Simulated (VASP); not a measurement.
Write the native input for VASP 6.6.1 that does the following.

```yaml
Task: single point
Functional: PBEsol
Potentials_or_basis: VASP PAW PBE potentials, release 64 (Al, N, O, H)
Cutoff: 520 eV
k_mesh: 1 × 1 × 1
Occupations: fermi-dirac, width 0.05 eV
Spin: no spin polarisation
Dipole_correction: no
Further_INCAR_settings: LREAL = Auto; ALGO = Normal; EDIFF = 1e-06; NBANDS = 247
```

The structure of Al48HN47O (a cell with a defect) lies in POSCAR:

```
Al48HN47O
1.0
    9.3414480000      0.0000000000      0.0000000000
    0.0000000000     10.7865750000      0.0000000000
    0.0000000000      0.0000000000      9.9670570000
Al N O H
48 47 1 1
Direct
    0.1664080000      0.0842180000      0.2499890000
    0.1663740000      0.0829800000      0.7494070000
    0.9986650000      0.3334980000      0.2514590000
    0.9996710000      0.3326900000      0.7492160000
    0.5001740000      0.0825760000      0.2499130000
    0.4992800000      0.0834950000      0.7493240000
    0.3340520000      0.3338280000      0.2515630000
    0.3306770000      0.3319500000      0.7511610000
    0.1654950000      0.5829970000      0.2486290000
    0.1669740000      0.5821800000      0.7483730000
    0.0003670000      0.8332520000      0.2492390000
    0.9999250000      0.8332110000      0.7488450000
    0.8330660000      0.0822950000      0.2496720000
    0.8335210000      0.0830810000      0.7490320000
    0.6674380000      0.3307250000      0.2465290000
    0.6662390000      0.3328830000      0.7506760000
    0.4977880000      0.5841460000      0.2387000000
    0.5015330000      0.5822170000      0.7522220000
    0.3325140000      0.8342960000      0.2487660000
    0.3339200000      0.8332510000      0.7489250000
    0.8354860000      0.5832800000      0.2461530000
    0.8334140000      0.5830450000      0.7504310000
    0.6664220000      0.8317030000      0.2510800000
    0.6667320000      0.8353390000      0.7510940000
    0.9985000000      0.1675380000      0.4993500000
    0.9997540000      0.1665890000      0.9998890000
    0.3351040000      0.1685550000      0.4995560000
    0.3329200000      0.1662610000      0.0006370000
    0.1663890000      0.4158910000      0.4995970000
    0.1659730000      0.4160440000      0.0004080000
    0.0019310000      0.6673380000      0.4982770000
    0.0007520000      0.6669580000      0.9978340000
    0.6671080000      0.1632090000      0.4987180000
    0.6665280000      0.1652330000      0.9985440000
    0.5122890000      0.4175140000      0.5045770000
    0.4992560000      0.4154020000      0.9987180000
    0.3270490000      0.6700490000      0.4987230000
    0.3318750000      0.6670490000      0.9983710000
    0.1664680000      0.9189680000      0.4993520000
    0.1663270000      0.9168930000      0.9990450000
    0.8238770000      0.4208550000      0.5005490000
    0.8336080000      0.4159940000      0.9986010000
    0.6713140000      0.6558340000      0.5045000000
    0.6672390000      0.6672530000      0.9984170000
    0.5008590000      0.9146090000      0.5000070000
    0.4997720000      0.9166500000      0.9999970000
    0.8323850000      0.9132820000      0.4993360000
    0.8335090000      0.9166200000      0.0001540000
    0.9993720000      0.1666690000      0.1910220000
    0.9999270000      0.1660520000      0.6904070000
    0.3337380000      0.1670210000      0.1917890000
    0.3326700000      0.1662230000      0.6904990000
    0.1664760000      0.4163120000      0.1916090000
    0.1659430000      0.4161070000      0.6904330000
    0.0013990000      0.6674810000      0.1876660000
    0.0005660000      0.6663670000      0.6897670000
    0.6665030000      0.1642350000      0.1882930000
    0.6664140000      0.1662310000      0.6903480000
    0.5001900000      0.4169240000      0.1905490000
    0.4959230000      0.4147560000      0.6960090000
    0.3313230000      0.6676000000      0.1891590000
    0.3357040000      0.6654520000      0.6878870000
    0.1664800000      0.9175340000      0.1901400000
    0.1670720000      0.9161750000      0.6901630000
    0.8332540000      0.4162710000      0.1888020000
    0.8337530000      0.4158930000      0.6930940000
    0.6661770000      0.6657310000      0.1901050000
    0.6664530000      0.6700430000      0.6959020000
    0.4999860000      0.9157330000      0.1909990000
    0.4998180000      0.9168820000      0.6906990000
    0.8329060000      0.9153930000      0.1912060000
    0.8334690000      0.9164960000      0.6902240000
    0.1672430000      0.0855670000      0.4407420000
    0.1664810000      0.0832590000      0.9406350000
    0.9971790000      0.3347150000      0.4421040000
    0.0002550000      0.3327750000      0.9404630000
    0.4996870000      0.0808660000      0.4407640000
    0.4990510000      0.0828920000      0.9403250000
    0.3385980000      0.3375190000      0.4426130000
    0.3319880000      0.3324820000      0.9421460000
    0.1679060000      0.5829240000      0.4395650000
    0.1669570000      0.5826810000      0.9391350000
    0.0016230000      0.8338760000      0.4401460000
    0.9999740000      0.8335420000      0.9397190000
    0.8335440000      0.0799330000      0.4405110000
    0.8336480000      0.0827750000      0.9400890000
    0.6673230000      0.3247410000      0.4338960000
    0.6662570000      0.3324420000      0.9413650000
    0.4993860000      0.5833100000      0.9427870000
    0.3326980000      0.8338180000      0.4398280000
    0.3330680000      0.8331440000      0.9397720000
    0.8412960000      0.5862060000      0.4334990000
    0.8336790000      0.5833500000      0.9410380000
    0.6650230000      0.8259820000      0.4423190000
    0.6665730000      0.8342350000      0.9418790000
    0.4869740000      0.5900620000      0.4276710000
    0.6555950000      0.5048870000      0.5538920000
```

The input as run:

INCAR

```
PREC = Accurate
ENCUT = 520
EDIFF = 1E-6
ISMEAR = -1
SIGMA = 0.05
LREAL = Auto
LASPH = True
NELM = 120
ALGO = Normal
ISIF = 2
LWAVE = False
LCHARG = True
GGA = PS
LELF = True
LVHAR = True
NBANDS = 247
GGA_COMPAT = False
```

KPOINTS

```
regular mesh
0
Gamma
  1 1 1
```

Potentials or basis: VASP PAW PBE potentials, release 64 (Al, N, O, H).

Launch:

```console
$ cat potpaw_PBE.64/Al/POTCAR potpaw_PBE.64/N/POTCAR potpaw_PBE.64/O/POTCAR potpaw_PBE.64/H/POTCAR > POTCAR
$ mpirun -np 1 vasp_gam > vasp.out
```

Results of the run:

| Quantity | Value |
| --- | --- |
| Pressure | 0.4 GPa |
| Largest force | 0.082 eV/Å |
| Band gap on the k mesh | 3.40 eV |

Caveat: the k points lie up to 0.67 Å⁻¹ apart; the PAW data sets were made with another functional, which shifts forces and pressure a little.

It took 13 min on 1 thread of Oxide Virtual Turin-like Processor, on a shared host, peak memory 0.86 GiB.
